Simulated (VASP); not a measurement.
A run of VASP 6.6.1:

File POSCAR:

```
LiPb
1.0
    3.5836350000      0.0000000000      0.0000000000
    0.0000000000      3.5836350000      0.0000000000
    0.0000000000      0.0000000000      3.5220000000
Li Pb
1 1
Direct
    0.5000000000      0.5000000000      0.5000000000
    0.0000000000      0.0000000000      0.0000000000
```

The input INCAR.step1:

```
SYSTEM = LiPb
PREC = Accurate ; ENCUT = 520
ISMEAR = 0 ; SIGMA = 0.15
LREAL = .False. ; LASPH = .True.
NELM = 80 ; NBANDS = 16
GGA = PE ; ALGO = Normal
EDIFF = 1E-4 ; LWAVE = .True.
LCHARG = .False.
```

Contents of INCAR.step2:

```
SYSTEM = LiPb
PREC = Accurate ; ENCUT = 520
EDIFF = 1E-6 ; ISMEAR = 0
SIGMA = 0.15 ; LREAL = .False.
LASPH = .True. ; NELM = 80
ALGO = Normal ; ISIF = 2
LWAVE = .False. ; LCHARG = .True.
METAGGA = R2SCAN ; LMIXTAU = .True.
LELF = .True. ; LVHAR = .True.
NBANDS = 16 ; ISTART = 1
```

File KPOINTS:

```
regular mesh
0
Gamma
  14 14 14
  0 0 0
```

Potentials or basis: VASP PAW PBE potentials, release 64 (Li_sv, Pb_d).

Run with:

```console
$ cat potpaw_PBE.64/Li_sv/POTCAR potpaw_PBE.64/Pb_d/POTCAR > POTCAR
$ cp INCAR.step1 INCAR
$ mpirun -np 1 vasp_std > vasp.out
$ cp INCAR.step2 INCAR
$ mpirun -np 1 vasp_std > vasp.out
```

Hardware: 1 thread of Oxide Virtual Turin-like Processor, with other jobs on the host.

Question: How long does it take, and how much memory?

Answer: Run time: 12 min on 1 thread of Oxide Virtual Turin-like Processor, on a shared host, peak memory 0.29 GiB. Counts: k points 288.
